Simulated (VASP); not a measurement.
# AlRu4 (I4/m) in VASP: single point with PBE

Aim: the single point of AlRu4 with PBE.

All numbers are computed with VASP 6.6.1; they aren't measurements. Logs are shortened: lines on timing, memory, paths and dates and some standing lists are left out, and cuts for length are marked.

## Step 1: The cell of the first run

It takes space group I4/m (No. 87, tetragonal). Conventional cell: a = 6.069 Å, b = 6.069 Å, c = 3.786 Å, α = 90.00°, β = 90.00°, γ = 90.00°. Al (site symmetry 4/m) has 12 Ru at 2.70 to 2.72 Å within 3.6 Å. Within 3.5 Å of Ru (site symmetry m) lie 9 Ru at 2.65 to 2.76 Å and 3 Al at 2.70 to 2.72 Å.

## Step 2: Single point, PBE

The input, INCAR:

```
PREC = Accurate ; ENCUT = 500
EDIFF = 1E-6 ; ISMEAR = 0
SIGMA = 0.1 ; LREAL = False
LASPH = True ; NELM = 120
ALGO = Normal ; ISIF = 2
LWAVE = False ; LCHARG = True
GGA = PE ; LELF = True
LVHAR = True ; NBANDS = 38
GGA_COMPAT = False
```

The input, KPOINTS:

```
Automatic mesh
0
Gamma
  6 6 6
```

The input, POSCAR:

```
AlRu4
1.0
   -3.0347376418      3.0347376418      1.8928894331
    3.0347376418     -3.0347376418      1.8928894331
    3.0347376418      3.0347376418     -1.8928894331
Al Ru
1 4
Direct
    0.0000000000      0.0000000000      0.0000000000
    0.3994432837      0.1940139423      0.5934572260
    0.6005567163      0.8059860577      0.4065427740
    0.1940139423      0.6005567163      0.7945706586
    0.8059860577      0.3994432837      0.2054293414
```

Potentials or basis: VASP PAW PBE potentials, release 64 (Al, Ru_pv).

Command:

```
$ cat potpaw_PBE.64/Al/POTCAR potpaw_PBE.64/Ru_pv/POTCAR > POTCAR
$ mpirun -np 1 vasp_std > vasp.out
```

OUTCAR:

```text
PREC = Accurate
   ENCUT = 500
   EDIFF = 1E-6
   ISMEAR = 0
   LREAL = False
   LASPH = True
   NELM = 120
   ISIF = 2
   GGA = PE

 ion  position               nearest neighbor table
   1  0.000  0.000  0.000-   2 2.70   3 2.70   5 2.70   4 2.70   4 2.72   5 2.72   5 2.72   4 2.72
                             3 2.72   2 2.72   2 2.72   3 2.72
   2  0.399  0.194  0.593-   3 2.65   5 2.66   5 2.66   4 2.66   4 2.66   1 2.70   3 2.71   3 2.71
                             1 2.72   1 2.72   4 2.76   5 2.76
   3  0.601  0.806  0.407-   2 2.65   4 2.66   4 2.66   5 2.66   5 2.66   1 2.70   2 2.71   2 2.71
                             1 2.72   1 2.72   5 2.76   4 2.76
   4  0.194  0.601  0.795-   5 2.65   3 2.66   3 2.66   2 2.66   2 2.66   1 2.70   5 2.71   5 2.71
                             1 2.72   1 2.72   2 2.76   3 2.76
   5  0.806  0.399  0.205-   4 2.65   2 2.66   2 2.66   3 2.66   3 2.66   1 2.70   4 2.71   4 2.71
                             1 2.72   1 2.72   3 2.76   2 2.76

  LATTYP: Found a body centered tetragonal cell.
 ALAT       =     6.0694752836
 C/A-ratio  =     0.6237407172

  Lattice vectors:

 A1 = (  -3.0347376418,   3.0347376418,   1.8928894331)
 A2 = (   3.0347376418,  -3.0347376418,   1.8928894331)
 A3 = (   3.0347376418,   3.0347376418,  -1.8928894331)

Analysis of symmetry for initial positions (statically):
=====================================================================
 Subroutine PRICEL returns:
 Original cell was already a primitive cell.

 Routine SETGRP: Setting up the symmetry group for a
 body centered tetragonal supercell.

 Subroutine GETGRP returns: Found  8 space group operations
 (whereof  8 operations were pure point group operations)
 out of a pool of 16 trial point group operations.

The static configuration has the point symmetry C_4h.

Analysis of symmetry for dynamics (positions and initial velocities):
=====================================================================
 Subroutine PRICEL returns:
 Original cell was already a primitive cell.

 Routine SETGRP: Setting up the symmetry group for a
 body centered tetragonal supercell.

 Subroutine GETGRP returns: Found  8 space group operations
 (whereof  8 operations were pure point group operations)
 out of a pool of 16 trial point group operations.

The dynamic configuration has the point symmetry C_4h.

 Subroutine INISYM returns: Found  8 space group operations
 (whereof  8 operations are pure point group operations),
 and found     1 'primitive' translations

----------------------------------------------------------------------------------------

                                     Primitive cell

  volume of cell :      69.7313

  direct lattice vectors                    reciprocal lattice vectors
    -3.034737642  3.034737642  1.892889433     0.000000000  0.164758888  0.264146437
     3.034737642 -3.034737642  1.892889433     0.164758888  0.000000000  0.264146437
     3.034737642  3.034737642 -1.892889433     0.164758888  0.164758888  0.000000000

  length of vectors
     4.690660456  4.690660456  4.690660456     0.311317895  0.311317895  0.233004254

  position of ions in fractional coordinates (direct lattice)
     0.000000000  0.000000000  0.000000000
     0.399443284  0.194013942  0.593457226
     0.600556716  0.805986058  0.406542774
     0.194013942  0.600556716  0.794570659
     0.805986058  0.399443284  0.205429341

  ion indices of the primitive-cell ions
   primitive index   ion index
                 1           1
                 2           2
                 3           3
                 4           4
                 5           5

----------------------------------------------------------------------------------------

 KPOINTS: Automatic mesh

Automatic generation of k-mesh.
 Grid dimensions read from file:
 generate k-points for:    6    6    6

 Generating k-lattice:

  Cartesian coordinates                     Fractional coordinates (reciprocal lattice)
     0.000000000  0.027459815  0.044024406     0.166666667  0.000000000  0.000000000
     0.027459815  0.000000000  0.044024406     0.000000000  0.166666667  0.000000000
     0.027459815  0.027459815  0.000000000     0.000000000  0.000000000  0.166666667

  Length of vectors
     0.051886316  0.051886316  0.038834042

  Shift w.r.t. Gamma in fractional coordinates (k-lattice)
     0.000000000  0.000000000  0.000000000

 Subroutine IBZKPT returns following result:
 ===========================================

 Found     36 irreducible k-points:

 Following reciprocal coordinates:
            Coordinates               Weight
  0.000000  0.000000  0.000000      1.000000
  0.166667  0.000000  0.000000      8.000000
  0.333333  0.000000  0.000000      8.000000
  0.500000  0.000000  0.000000      4.000000
  0.166667  0.166667 -0.000000      8.000000
  0.333333  0.166667  0.000000      8.000000
[... 16 lines left out ...]
 -0.333333  0.333333 -0.166667      4.000000
 -0.166667  0.333333  0.166667      8.000000
 [... further k-points ...]
   k-points           NKPTS =     36   k-points in BZ     NKDIM =     36   number of bands    NBANDS=     38
   number of dos      NEDOS =    301   number of ions     NIONS =      5
   total plane-waves  NPLWV =  46656
   dimension x,y,z NGX =    36 NGY =   36 NGZ =   36
   dimension x,y,z NGXF=    72 NGYF=   72 NGZF=   72
   ions per type =               1   4
   NGX,Y,Z   is equivalent  to a cutoff of  12.76, 12.76, 12.76 a.u.
   NGXF,Y,Z  is equivalent  to a cutoff of  25.52, 25.52, 25.52 a.u.
 SYSTEM =  unknown system
   PREC   = accura    normal or accurate (medium, high low for compatibility)
   ISTART =      0    job   : 0-new  1-cont  2-samecut
   ICHARG =      2    charge: 1-file 2-atom 10-const
   ISPIN  =      1    spin polarized calculation?
   LNONCOLLINEAR =      F non collinear calculations
   LSORBIT =      F    spin-orbit coupling
   LASPH  =      T    aspherical Exc in radial PAW
   ENCUT  =  500.0 eV  36.75 Ry    6.06 a.u.   8.55  8.55  8.55*2*pi/ulx,y,z
   NELM   =    120;   NELMIN=  2; NELMDL= -5     # of ELM steps
   EDIFF  = 0.1E-05   stopping-criterion for ELM
   LREAL  =      F    real-space projection
   EDIFFG = 0.1E-04   stopping-criterion for IOM
   NSW    =      0    number of steps for IOM
   IBRION =     -1    ionic relax: 0-MD 1-quasi-New 2-CG
   NFREE  =      0    steps in history (QN), initial steepest desc. (CG)
   ISIF   =      2    stress and relaxation
   ISYM   =      2    0-nonsym 1-usesym 2-fastsym
   POTIM  = 0.5000    time-step for ionic-motion
   TEBEG  =    0.0;   TEEND  =   0.0 temperature during run
   PSTRESS=    0.0 pullay stress
   NELECT =      59.0000    total number of electrons
   NUPDOWN=      -1.0000    fix difference up-down
   EMIN   =  10.00;   EMAX   =-10.00  energy-range for DOS
   EFERMI =   0.00;   METHOD = LEGACY
   ISMEAR =     0;   SIGMA  =   0.10  broadening in eV -4-tet -1-fermi 0-gaus
   EFERMI_NEDOS =   21; number of points for ismear=-14 and -15
   IALGO  =     38    algorithm
   IMIX   =      4    mixing-type and parameters
     AMIX     =   0.40;   BMIX     =  1.00
     AMIX_MAG =   1.60;   BMIX_MAG =  1.00
  volume/ion in A,a.u.               =      13.95        94.11
  Fermi-wavevector in a.u.,A,eV,Ry     =   1.548399  2.926051 32.620521  2.397541
  Thomas-Fermi vector in A             =   2.653355
   LORBIT       =      0    0 simple, 1 ext, 2 COOP (PROOUT), +10 PAW based schemes
   GGA     = PE    functional components
   LHFCALC =     F    Hartree Fock is set to
   AEXX    =    0.0000 exact exchange contribution
   IVDW    =     0    specifies the selected vdW correction
   LEPSILON=     F    determine dielectric tensor
   LRPA    =     F    only Hartree local field effects (RPA)
 non-spin polarized calculation
 Gauss-broadening in eV      SIGMA  =   0.10
  energy-cutoff  :      500.00
  volume of cell :       69.73
 maximum number of plane-waves:      1791
 NGX is ok and might be reduce to    36

 number of electron      58.9999998 magnetization

 Free energy of the ion-electron system (eV)
  ---------------------------------------------------
  ext. energy  EPLUGINS =         0.00000000
  ---------------------------------------------------
  free energy    TOTEN  =       -41.10262151 eV

  energy without entropy =      -41.07231717  energy(sigma->0) =      -41.08746934

 E-fermi :  11.5987     XC(G=0): -13.3082

 val. band max:       11.5917777096   @ k =  -0.3333   0.5000   0.1667
 cond. band min:      11.5996862286   @ k =  -0.3333   0.3333   0.3333
 fundamental gap:      0.0079085191
 Fermi energy:        11.5986586693

 k-point     1 :       0.0000    0.0000    0.0000
  band No.  band energies     occupation
      1     -31.4408      2.00000
      2     -31.3733      2.00000
      3     -31.2471      2.00000
      4     -31.1880      2.00000
      5     -31.1880      2.00000
      6     -31.1639      2.00000
[... 30 lines left out ...]
     37      16.6263      0.00000
     38      18.5794      0.00000

 k-point     2 :       0.1667    0.0000    0.0000
  band No.  band energies     occupation
      1     -31.4497      2.00000
      2     -31.4290      2.00000
      3     -31.2967      2.00000
      4     -31.2700      2.00000
      5     -31.1886      2.00000
      6     -31.0394      2.00000
[... 30 lines left out ...]
     37      17.2588      0.00000
     38      17.5453      0.00000

 k-point     3 :       0.3333    0.0000    0.0000
  band No.  band energies     occupation
      1     -31.5167      2.00000
      2     -31.4459      2.00000
      3     -31.3520      2.00000
      4     -31.2381      2.00000
      5     -31.1516      2.00000
      6     -30.9875      2.00000
[... 30 lines left out ...]
     37      16.7513      0.00000
     38      18.3709      0.00000

 k-point     4 :       0.5000    0.0000    0.0000
  band No.  band energies     occupation
      1     -31.5384      2.00000
      2     -31.4565      2.00000
      3     -31.3415      2.00000
      4     -31.2190      2.00000
      5     -31.1054      2.00000
      6     -31.0987      2.00000
[... 30 lines left out ...]
     37      16.6557      0.00000
     38      17.7329      0.00000
[... 703 lines left out ...]
      4     -31.2294      2.00000
      5     -31.1402      2.00000
      6     -31.0655      2.00000
[... 30 lines left out ...]
     37      17.2905      0.00000
     38      19.2056      0.00000

 k-point    23 :      -0.3333    0.3333   -0.1667
  band No.  band energies     occupation
      1     -31.4453      2.00000
      2     -31.4132      2.00000
      3     -31.2916      2.00000
      4     -31.1753      2.00000
      5     -31.1402      2.00000
      6     -31.0844      2.00000
[... 30 lines left out ...]
     37      17.5726      0.00000
     38      18.3176      0.00000

 k-point    24 :      -0.1667    0.3333    0.1667
  band No.  band energies     occupation
      1     -31.4688      2.00000
      2     -31.4148      2.00000
      3     -31.2922      2.00000
      4     -31.2499      2.00000
      5     -31.1483      2.00000
      6     -31.0216      2.00000
[... 30 lines left out ...]
     37      16.9914      0.00000
     38      18.6511      0.00000

 [... further k-points ...]
[... 5 lines left out ...]
  --------------------------------------------------------------------------------------
  -------------------------------------------------------------------------------------
  Total       -0.2996309     -0.2996309      0.2904584      0.0000000      0.0000000      0.0000000
  in kB       -6.8844557     -6.8844557      6.6737037      0.0000003      0.0000000      0.0000000
  external PRESSURE =      -2.3650692 kB  Pullay stress =       0.0000000 kB

 VOLUME and BASIS-vectors are now :
 -----------------------------------------------------------------------------
  energy-cutoff  :      500.00
  volume of cell :       69.73
      direct lattice vectors                 reciprocal lattice vectors
    -3.034737642  3.034737642  1.892889433     0.000000000  0.164758888  0.264146437
     3.034737642 -3.034737642  1.892889433     0.164758888  0.000000000  0.264146437
     3.034737642  3.034737642 -1.892889433     0.164758888  0.164758888  0.000000000

 POSITION                                       TOTAL-FORCE (eV/Angst)
 -----------------------------------------------------------------------------------
      0.00000      0.00000      0.00000        -0.000000     -0.000000      0.000000
      1.17756      2.42441      0.00000         0.061938      0.007456      0.000000
      1.85717      0.61033      1.89289        -0.061938     -0.007456     -0.000000
      3.64506      1.17756      0.00000        -0.007456      0.061938     -0.000000
     -0.61033      1.85717      1.89289         0.007456     -0.061938      0.000000
 -----------------------------------------------------------------------------------
    total drift:                               -0.000000     -0.000000      0.000000

  FREE ENERGIE OF THE ION-ELECTRON SYSTEM (eV)
  ---------------------------------------------------
  free  energy   TOTEN  =       -41.1026215050 eV

  energy  without entropy=      -41.0723171656  energy(sigma->0) =      -41.08746934
```

Run time: 52 s. Hardware: 1 thread of Intel Xeon 8481C, shared host; peak memory 0.24 GiB.

Results:

```yaml
Free_energy: -41.1026 eV
Pressure: -0.2 GPa
Largest_force: 0.062 eV/Å
Band_gap_on_the_k_mesh: zero (an odd number of electrons rules out a gap without spin polarisation)
```

Forces on the atoms (eV/Å):
```
Al   0.000  0.000  0.000
Ru   0.062  0.007  0.000
Ru  -0.062 -0.007  0.000
Ru  -0.007  0.062  0.000
Ru   0.007 -0.062  0.000
```

Stress tensor (GPa, compression positive):
```
-0.69  0.00  0.00
 0.00 -0.69  0.00
 0.00  0.00  0.67
```
